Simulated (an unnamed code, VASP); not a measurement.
# Two plane-wave programs on Zn

File INCAR:

```
SYSTEM = Zn
  PREC = Accurate
  ENCUT = 520
  EDIFF = 1E-7
  ISMEAR = -1
  SIGMA = 0.1
  LREAL = .FALSE.
  LASPH = .TRUE.
  NELM = 60
  ALGO = Normal
  ISIF = 2
  LWAVE = .FALSE.
  LCHARG = .TRUE.
  LELF = .TRUE.
  LVHAR = .TRUE.
  NBANDS = 12
```

File KPOINTS:

```
regular mesh
0
G
  16 16 16
  0 0 0
```

Contents of POSCAR:

```
Zn
1.0
   -1.4650682502      1.4650682502      1.4650682502
    1.4650682502     -1.4650682502      1.4650682502
    1.4650682502      1.4650682502     -1.4650682502
Zn
1
Direct
    0.0000000000      0.0000000000      0.0000000000
```

Input for the unnamed code:

```yaml
crystal:
  lattice:
    - [-1.4650682502, 1.4650682502, 1.4650682502]
    - [1.4650682502, -1.4650682502, 1.4650682502]
    - [1.4650682502, 1.4650682502, -1.4650682502]
  atoms:
    - { symbol: Zn, position: [0.0, 0.0, 0.0] }
hamiltonian:
  xc: lda
  pseudopotentials:
    kind: paw
    paw:
      Zn: "pseudopotentials/Zn.paw"
basis:
  ecutwfc: 420
  fft_grid_basis: typed
kpoints:
  mp_grid: { grid: [16, 16, 16], shift: [0, 0, 0] }
magnetization:
  spin_polarized: false
scf:
  occupations: { method: fermi_dirac, width: 0.1 }
  lower_state_search: "off"
output:
  stress: true
```

Alike in both runs: task single point; functional LDA; k mesh 16 × 16 × 16; occupations fermi-dirac, width 0.1 eV; no spin polarisation.

|  | VASP | unnamed code |
| --- | --- | --- |
| version | VASP 6.6.1 | unnamed code |
| potentials or method | VASP PAW LDA potentials, release 64 (Zn), cutoff 520 eV | plane waves (420 eV) with PAW, scalar-relativistic |
| valence electrons in the cell | 12 | 12 |

|  | VASP | unnamed code | unnamed code less VASP |
| --- | --- | --- | --- |
| pressure (GPa) | 10.9 | 10.1 | -0.82 |

LDA's correlation is that of Perdew and Zunger in VASP and of Perdew and Wang (1992) in the unnamed code.
